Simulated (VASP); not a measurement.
Fe7Co: single point with PBEsol

Fe7Co:

```xyz
24
Lattice="6.5711 -0.2251 0.0876 -0.2251 6.2966 -0.2020 0.0876 -0.2020 6.5999" Properties=species:S:1:pos:R:3 pbc="T T T"
Fe    6.0568    1.4641    5.8477
Fe    4.5963    0.9851    4.0277
Fe    4.9962    3.3195    2.9602
Fe    2.3810    2.7103    5.8991
Fe    2.4833    5.1960    0.4344
Fe    2.5991    2.2353    3.6991
Fe    0.4323    0.2323    1.0001
Fe    2.6433   -0.1120    3.2608
Fe    5.7442    5.3934    4.2404
Fe    1.6199    0.1763    5.6303
Fe    0.1528    5.1175    2.4126
Fe    4.5645    3.0040    5.2226
Fe    3.7596    0.8078    6.0978
Fe    0.1788    2.5714    1.3016
Fe    4.2796    5.3472    2.5053
Fe    0.5838    1.0246    3.2646
Fe    2.2382    1.5864    1.3159
Fe    3.1694    4.7691    4.6518
Fe    4.0051    3.0133    0.7276
Fe    4.8163    5.5326    0.0321
Fe    4.7987    1.1248    1.8228
Co   -0.0521    4.4164   -0.1523
Co    0.7390    3.3800    4.0375
Co    2.2122    3.7033    2.1941
```

* Program: VASP 6.6.1
* Task: single point
* Functional: PBEsol
* Potentials or basis: VASP PAW PBE potentials, release 64 (Fe, Co)
* Cutoff: 400 eV
* k mesh: 1 × 1 × 1, shifted
* Occupations: fermi-dirac, width 0.0922 eV
* Spin: no spin polarisation

- Pressure: -16.6 GPa
- Largest force: 2.857 eV/Å
- Band gap on the k mesh: zero (an odd number of electrons rules out a gap without spin polarisation)

Forces on the atoms (eV/Å):
```
Fe   1.680 -1.005  0.510
Fe   0.679 -0.113 -0.545
Fe   0.632 -0.801 -0.034
Fe  -2.123  0.202  0.278
Fe  -0.207  0.806  0.078
Fe   1.385 -1.448  0.517
Fe  -0.405  0.540  0.168
Fe  -1.546  0.505  0.044
Fe  -0.877 -0.288  2.303
Fe  -0.170  0.288 -0.866
Fe   1.804 -1.742 -1.368
Fe   0.463  0.645 -1.085
Fe   0.083 -0.219  0.822
Fe  -0.250  0.924  0.411
Fe  -0.029 -0.982 -2.030
Fe  -0.633  1.076  0.140
Fe   0.072 -0.888 -0.063
Fe  -0.288  0.416  0.526
Fe   1.666  0.980  1.525
Fe  -1.542 -0.153 -0.197
Fe   0.189  0.190 -0.914
Co   0.659 -0.991 -0.741
Co  -1.154  0.802  0.833
Co  -0.088  1.257 -0.311
```

Stress tensor (GPa, compression positive):
```
-17.48  -4.64   0.33
 -4.64 -18.47  -3.06
  0.33  -3.06 -13.89
```

Levels at points of the mesh, in eV from the Fermi level:
```
           k point  band 94  band 95  band 96  band 97  band 98  band 99  band 100  band 101  band 102  band 103
(0.25, 0.25, 0.25)    -0.13    -0.11    -0.07    -0.05    -0.01     0.02      0.09      0.13      0.17      0.18
```

Run time: 3.2 min on 1 thread of Intel(R) Xeon(R) 6975P-C (Granite Rapids), on a shared host, peak memory 0.3 GiB.

Caveat: the atoms stand as in a frame of molecular dynamics; the PAW data sets were made with another functional, which shifts forces and pressure a little; the run has no spin polarisation. Spin polarisation is off, so any magnetic state and its effect on volume and gap are missing.
